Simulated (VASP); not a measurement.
# CdBiO4 (F-43m) in VASP: further runs

Runs on CdBiO4. Level: PBE. Tasks: single point.

Everything below comes from runs of VASP 6.6.1. Logs are shortened: lines on timing, memory, paths and dates and some standing lists are left out, and cuts for length are marked.

## Step 1: The cell of the first run

The structure is cubic, space group F-43m (No. 216). Conventional cell: a = 6.716 Å, b = 6.716 Å, c = 6.716 Å, α = 90.00°, β = 90.00°, γ = 90.00°. Within 3.7 Å of Cd (site symmetry -43m) lie 12 O at 2.78 Å and 4 Bi at 2.91 Å. Within 3.7 Å of Bi (site symmetry -43m) lie 12 O at 2.79 Å and 4 Cd at 2.91 Å. Within 3.1 Å of O (site symmetry 3m) lie 6 O at 2.36 to 2.39 Å and 3 Cd at 2.78 Å and 3 Bi at 2.79 Å.

The cell was generated, and may not be a known phase.

## Step 2: Single point, PBE

INCAR

```
SYSTEM = CdBiO4
  ALGO = Normal
  EDIFF = 1E-6
  ENCUT = 520
  GGA = PE
  ISIF = 2
  ISMEAR = 0
  LASPH = .True.
  LCHARG = .True.
  LELF = .True.
  LREAL = .False.
  LVHAR = .True.
  LWAVE = .False.
  NBANDS = 34
  NELM = 80
  PREC = Accurate
  SIGMA = 0.1
```

KPOINTS

```
k-points
0
Gamma
  4 4 4
  0 0 0
```

POSCAR

```
CdBiO4
1.0
    0.0000000000      3.3577520494      3.3577520494
    3.3577520494      0.0000000000      3.3577520494
    3.3577520494      3.3577520494      0.0000000000
Cd Bi O
1 1 4
Direct
    0.0000000000      0.0000000000      0.0000000000
    0.2500000000      0.2500000000      0.2500000000
    0.6256035299      0.6256035299      0.1231894104
    0.6256035299      0.6256035299      0.6256035299
    0.6256035299      0.1231894104      0.6256035299
    0.1231894104      0.6256035299      0.6256035299
```

Potentials or basis: VASP PAW PBE potentials, release 64 (Cd, Bi_d, O).

Started as:

```
> cat potpaw_PBE.64/Cd/POTCAR potpaw_PBE.64/Bi_d/POTCAR potpaw_PBE.64/O/POTCAR > POTCAR
> mpirun -np 1 vasp_std > vasp.out
```

OUTCAR:

```text
SYSTEM = CdBiO4
   EDIFF = 1E-6
   ENCUT = 520
   GGA = PE
   ISIF = 2
   ISMEAR = 0
   LASPH = .True.
   LREAL = .False.
   NELM = 80
   PREC = Accurate

 ion  position               nearest neighbor table
   1  0.000  0.000  0.000-   3 2.78   5 2.78   6 2.78   4 2.78   4 2.78   4 2.78   5 2.78   5 2.78
                             6 2.78   3 2.78   3 2.78   6 2.78   2 2.91   2 2.91   2 2.91   2 2.91
   2  0.250  0.250  0.250-   5 2.79   6 2.79   3 2.79   6 2.79   3 2.79   5 2.79   4 2.79   4 2.79
                             4 2.79   3 2.79   5 2.79   6 2.79   1 2.91   1 2.91   1 2.91   1 2.91
   3  0.626  0.626  0.123-   1 2.78   1 2.78   1 2.78   2 2.79   2 2.79   2 2.79
   4  0.626  0.626  0.626-   1 2.78   1 2.78   1 2.78   2 2.79   2 2.79   2 2.79
   5  0.626  0.123  0.626-   1 2.78   1 2.78   1 2.78   2 2.79   2 2.79   2 2.79
   6  0.123  0.626  0.626-   1 2.78   1 2.78   1 2.78   2 2.79   2 2.79   2 2.79

  LATTYP: Found a face centered cubic cell.
 ALAT       =     6.7155040988

  Lattice vectors:

 A1 = (   0.0000000000,   3.3577520494,   3.3577520494)
 A2 = (   3.3577520494,   0.0000000000,   3.3577520494)
 A3 = (   3.3577520494,   3.3577520494,   0.0000000000)

Analysis of symmetry for initial positions (statically):
=====================================================================
 Subroutine PRICEL returns:
 Original cell was already a primitive cell.

 Routine SETGRP: Setting up the symmetry group for a
 face centered cubic supercell.

 Subroutine GETGRP returns: Found 24 space group operations
 (whereof 24 operations were pure point group operations)
 out of a pool of 48 trial point group operations.

The static configuration has the point symmetry T_d .

Analysis of symmetry for dynamics (positions and initial velocities):
=====================================================================
 Subroutine PRICEL returns:
 Original cell was already a primitive cell.

 Routine SETGRP: Setting up the symmetry group for a
 face centered cubic supercell.

 Subroutine GETGRP returns: Found 24 space group operations
 (whereof 24 operations were pure point group operations)
 out of a pool of 48 trial point group operations.

The dynamic configuration has the point symmetry T_d .

 Subroutine INISYM returns: Found 24 space group operations
 (whereof 24 operations are pure point group operations),
 and found     1 'primitive' translations

----------------------------------------------------------------------------------------

                                     Primitive cell

  volume of cell :      75.7139

  direct lattice vectors                    reciprocal lattice vectors
     0.000000000  3.357752049  3.357752049    -0.148909149  0.148909149  0.148909149
     3.357752049  0.000000000  3.357752049     0.148909149 -0.148909149  0.148909149
     3.357752049  3.357752049  0.000000000     0.148909149  0.148909149 -0.148909149

  length of vectors
     4.748578487  4.748578487  4.748578487     0.257918212  0.257918212  0.257918212

  position of ions in fractional coordinates (direct lattice)
     0.000000000  0.000000000  0.000000000
     0.250000000  0.250000000  0.250000000
     0.625603530  0.625603530  0.123189410
     0.625603530  0.625603530  0.625603530
     0.625603530  0.123189410  0.625603530
     0.123189410  0.625603530  0.625603530

  ion indices of the primitive-cell ions
   primitive index   ion index
                 1           1
                 2           2
                 3           3
                 4           4
                 5           5
                 6           6

----------------------------------------------------------------------------------------

 KPOINTS: k-points

Automatic generation of k-mesh.
 Grid dimensions read from file:
 generate k-points for:    4    4    4

 Generating k-lattice:

  Cartesian coordinates                     Fractional coordinates (reciprocal lattice)
    -0.037227287  0.037227287  0.037227287     0.250000000  0.000000000  0.000000000
     0.037227287 -0.037227287  0.037227287     0.000000000  0.250000000  0.000000000
     0.037227287  0.037227287 -0.037227287     0.000000000  0.000000000  0.250000000

  Length of vectors
     0.064479553  0.064479553  0.064479553

  Shift w.r.t. Gamma in fractional coordinates (k-lattice)
     0.000000000  0.000000000  0.000000000

 Subroutine IBZKPT returns following result:
 ===========================================

 Found      8 irreducible k-points:

 Following reciprocal coordinates:
            Coordinates               Weight
  0.000000  0.000000  0.000000      1.000000
  0.250000  0.000000  0.000000      8.000000
  0.500000  0.000000  0.000000      4.000000
  0.250000  0.250000  0.000000      6.000000
  0.500000  0.250000  0.000000     24.000000
 -0.250000  0.250000  0.000000     12.000000
  0.500000  0.500000  0.000000      3.000000
 -0.250000  0.500000  0.250000      6.000000
   k-points           NKPTS =      8   k-points in BZ     NKDIM =      8   number of bands    NBANDS=     34
   number of dos      NEDOS =    301   number of ions     NIONS =      6
   total plane-waves  NPLWV =  46656
   dimension x,y,z NGX =    36 NGY =   36 NGZ =   36
   dimension x,y,z NGXF=    72 NGYF=   72 NGZF=   72
   ions per type =               1   1   4
   NGX,Y,Z   is equivalent  to a cutoff of  12.60, 12.60, 12.60 a.u.
   NGXF,Y,Z  is equivalent  to a cutoff of  25.21, 25.21, 25.21 a.u.
 SYSTEM =  CdBiO4
   PREC   = accura    normal or accurate (medium, high low for compatibility)
   ISTART =      0    job   : 0-new  1-cont  2-samecut
   ICHARG =      2    charge: 1-file 2-atom 10-const
   ISPIN  =      1    spin polarized calculation?
   LNONCOLLINEAR =      F non collinear calculations
   LSORBIT =      F    spin-orbit coupling
   LASPH  =      T    aspherical Exc in radial PAW
   ENCUT  =  520.0 eV  38.22 Ry    6.18 a.u.   8.83  8.83  8.83*2*pi/ulx,y,z
   NELM   =     80;   NELMIN=  2; NELMDL= -5     # of ELM steps
   EDIFF  = 0.1E-05   stopping-criterion for ELM
   LREAL  =      F    real-space projection
   EDIFFG = 0.1E-04   stopping-criterion for IOM
   NSW    =      0    number of steps for IOM
   IBRION =     -1    ionic relax: 0-MD 1-quasi-New 2-CG
   NFREE  =      0    steps in history (QN), initial steepest desc. (CG)
   ISIF   =      2    stress and relaxation
   ISYM   =      2    0-nonsym 1-usesym 2-fastsym
   POTIM  = 0.5000    time-step for ionic-motion
   TEBEG  =    0.0;   TEEND  =   0.0 temperature during run
   PSTRESS=    0.0 pullay stress
   NELECT =      51.0000    total number of electrons
   NUPDOWN=      -1.0000    fix difference up-down
   EMIN   =  10.00;   EMAX   =-10.00  energy-range for DOS
   EFERMI =   0.00;   METHOD = LEGACY
   ISMEAR =     0;   SIGMA  =   0.10  broadening in eV -4-tet -1-fermi 0-gaus
   EFERMI_NEDOS =   21; number of points for ismear=-14 and -15
   IALGO  =     38    algorithm
   IMIX   =      4    mixing-type and parameters
     AMIX     =   0.40;   BMIX     =  1.00
     AMIX_MAG =   1.60;   BMIX_MAG =  1.00
  volume/ion in A,a.u.               =      12.62        85.16
  Fermi-wavevector in a.u.,A,eV,Ry     =   1.435070  2.711888 28.020171  2.059424
  Thomas-Fermi vector in A             =   2.554409
   LORBIT       =      0    0 simple, 1 ext, 2 COOP (PROOUT), +10 PAW based schemes
   GGA     = PE    functional components
   LHFCALC =     F    Hartree Fock is set to
   AEXX    =    0.0000 exact exchange contribution
   IVDW    =     0    specifies the selected vdW correction
   LEPSILON=     F    determine dielectric tensor
   LRPA    =     F    only Hartree local field effects (RPA)
 non-spin polarized calculation
 Gauss-broadening in eV      SIGMA  =   0.10
  energy-cutoff  :      520.00
  volume of cell :       75.71
 maximum number of plane-waves:      2085
   NGX = 17   NGY = 17   NGZ = 17

 number of electron      51.0000008 magnetization

 Free energy of the ion-electron system (eV)
  ---------------------------------------------------
  ext. energy  EPLUGINS =         0.00000000
  ---------------------------------------------------
  free energy    TOTEN  =       -20.05143121 eV

  energy without entropy =      -20.02009557  energy(sigma->0) =      -20.03576339

 E-fermi :   5.0769     XC(G=0): -11.6450

 val. band max:        5.0028291929   @ k =   0.2500   0.0000   0.0000
 cond. band min:       5.0839898826   @ k =   0.5000   0.2500   0.0000
 fundamental gap:      0.0811606897
 Fermi energy:         5.0769413740

 k-point     1 :       0.0000    0.0000    0.0000
  band No.  band energies     occupation
      1     -18.3993      2.00000
      2     -18.3993      2.00000
      3     -18.3993      2.00000
      4     -18.3524      2.00000
      5     -18.3524      2.00000
      6     -13.9159      2.00000
[... 26 lines left out ...]
     33      13.9793      0.00000
     34      13.9793      0.00000

 k-point     2 :       0.2500    0.0000    0.0000
  band No.  band energies     occupation
      1     -18.4003      2.00000
      2     -18.3966      2.00000
      3     -18.3966      2.00000
      4     -18.3538      2.00000
      5     -18.3538      2.00000
      6     -13.6204      2.00000
[... 26 lines left out ...]
     33      13.8558      0.00000
     34      13.8558      0.00000

 k-point     3 :       0.5000    0.0000    0.0000
  band No.  band energies     occupation
      1     -18.4016      2.00000
      2     -18.3941      2.00000
      3     -18.3941      2.00000
      4     -18.3551      2.00000
      5     -18.3551      2.00000
      6     -13.1456      2.00000
[... 26 lines left out ...]
     33      13.7777      0.00000
     34      15.6523      0.00000
[... 112 lines left out ...]
 k-point     7 :       0.5000    0.5000    0.0000
  band No.  band energies     occupation
      1     -18.4077      2.00000
      2     -18.3882      2.00000
      3     -18.3882      2.00000
      4     -18.3703      2.00000
      5     -18.3471      2.00000
      6     -12.5403      2.00000
[... 26 lines left out ...]
     33      13.9582      0.00000
     34      13.9582      0.00000

 k-point     8 :      -0.2500    0.5000    0.2500
  band No.  band energies     occupation
      1     -18.4030      2.00000
      2     -18.3933      2.00000
      3     -18.3885      2.00000
      4     -18.3643      2.00000
      5     -18.3521      2.00000
      6     -12.5236      2.00000
[... 26 lines left out ...]
     33      14.0890      0.00000
     34      14.9158      0.00000

------------------------ aborting loop because EDIFF is reached ----------------------------------------

  FORCE on cell =-STRESS in cart. coord.  units (eV):
  Direction    XX          YY          ZZ          XY          YZ          ZX
  --------------------------------------------------------------------------------------
  -------------------------------------------------------------------------------------
  Total        0.0835752      0.0835752      0.0835752      0.0000000     -0.0000000      0.0000000
  in kB        1.7685291      1.7685291      1.7685291      0.0000000     -0.0000000      0.0000000
  external PRESSURE =       1.7685291 kB  Pullay stress =       0.0000000 kB

 VOLUME and BASIS-vectors are now :
 -----------------------------------------------------------------------------
  energy-cutoff  :      520.00
  volume of cell :       75.71
      direct lattice vectors                 reciprocal lattice vectors
     0.000000000  3.357752049  3.357752049    -0.148909149  0.148909149  0.148909149
     3.357752049  0.000000000  3.357752049     0.148909149 -0.148909149  0.148909149
     3.357752049  3.357752049  0.000000000     0.148909149  0.148909149 -0.148909149

 POSITION                                       TOTAL-FORCE (eV/Angst)
 -----------------------------------------------------------------------------------
      0.00000      0.00000      0.00000         0.000000      0.000000      0.000000
      1.67888      1.67888      1.67888         0.000000      0.000000      0.000000
      2.51426      2.51426      4.20124         0.001816      0.001816     -0.001816
      4.20124      4.20124      4.20124        -0.001816     -0.001816     -0.001816
      2.51426      4.20124      2.51426         0.001816     -0.001816      0.001816
      4.20124      2.51426      2.51426        -0.001816      0.001816      0.001816
 -----------------------------------------------------------------------------------
    total drift:                               -0.000001     -0.000001     -0.000001

  FREE ENERGIE OF THE ION-ELECTRON SYSTEM (eV)
  ---------------------------------------------------
  free  energy   TOTEN  =       -20.0514312064 eV

  energy  without entropy=      -20.0200955739  energy(sigma->0) =      -20.03576339
```

Wall time 17 s (1 thread of Intel Xeon 8481C, shared host); peak memory 0.21 GiB.

What came out:

- Free energy: -20.0514 eV
- Pressure: 0.2 GPa
- Largest force: 0.003 eV/Å
- Band gap on the k mesh: zero (an odd number of electrons rules out a gap without spin polarisation)

Forces on the atoms (eV/Å):
```
Cd   0.000  0.000  0.000
Bi   0.000  0.000  0.000
O    0.002  0.002 -0.002
O   -0.002 -0.002 -0.002
O    0.002 -0.002  0.002
O   -0.002  0.002  0.002
```

Caveat: the k points lie up to 0.41 Å⁻¹ apart, too coarse for converged energies and pressures of a metal; spin-orbit coupling is left out, which moves the levels of the heavy elements; an odd number of electrons without spin polarisation forces a metal; a magnetic or distorted state may lie lower.

## Step 3: Single point, PBE

This run uses another cell than the first one, of 16.76 Å³/atom.

INCAR

```
ALGO = Normal
EDIFF = 1E-6
ENCUT = 520
GGA = PE
ISIF = 2
ISMEAR = 0
LASPH = T
LCHARG = T
LELF = T
LREAL = F
LVHAR = T
LWAVE = F
NBANDS = 34
NELM = 60
PREC = Accurate
SIGMA = 0.1
```

KPOINTS

```
k-points
0
Gamma
  4 4 4
```

POSCAR

```
CdBiO4
1.0
    0.0000000000      3.6908157600      3.6908157600
    3.6908157600      0.0000000000      3.6908157600
    3.6908157600      3.6908157600      0.0000000000
Cd Bi O
1 1 4
Direct
    0.0000000000      0.0000000000      0.0000000000
    0.2500000000      0.2500000000      0.2500000000
    0.6249890000      0.6249890000      0.1250330100
    0.6249890000      0.6249890000      0.6249890000
    0.6249890000      0.1250330100      0.6249890000
    0.1250330100      0.6249890000      0.6249890000
```

Potentials or basis: VASP PAW PBE potentials, release 64 (Cd, Bi_d, O).

Started as:

```
> cat potpaw_PBE.64/Cd/POTCAR potpaw_PBE.64/Bi_d/POTCAR potpaw_PBE.64/O/POTCAR > POTCAR
> mpirun -np 1 vasp_std > vasp.out
```

It took 28 s on 1 thread of Intel Xeon 8481C, shared host; peak memory 0.24 GiB.

It converged, with:

- Free energy: -18.4560 eV
- Pressure: -16.0 GPa
- Band gap on the k mesh: zero (an odd number of electrons rules out a gap without spin polarisation)

Levels at points of the mesh, in eV from the Fermi level:
```
           k point  band 21  band 22  band 23  band 24  band 25  band 26  band 27  band 28  band 29  band 30
(0.00, 0.00, 0.00)    -1.99    -0.08    -0.08    -0.08     0.30     0.30     0.30     0.36     0.91     0.91
(0.50, 0.00, 0.00)    -1.66    -1.16    -1.16    -1.14    -0.28    -0.07     0.35     0.35     1.93     1.93
(0.50, 0.50, 0.00)    -1.28    -1.16    -1.07    -1.06    -1.06     0.29     0.29     0.55     1.85     1.85
```

Caveat: the k points lie up to 0.37 Å⁻¹ apart, too coarse for converged energies and pressures of a metal; spin-orbit coupling is left out, which moves the levels of the heavy elements; an odd number of electrons without spin polarisation forces a metal; a magnetic or distorted state may lie lower.

(Continued in part 2 of 2.)

The gap in the log of VASP goes by the Fermi energy; the results here count the filled bands.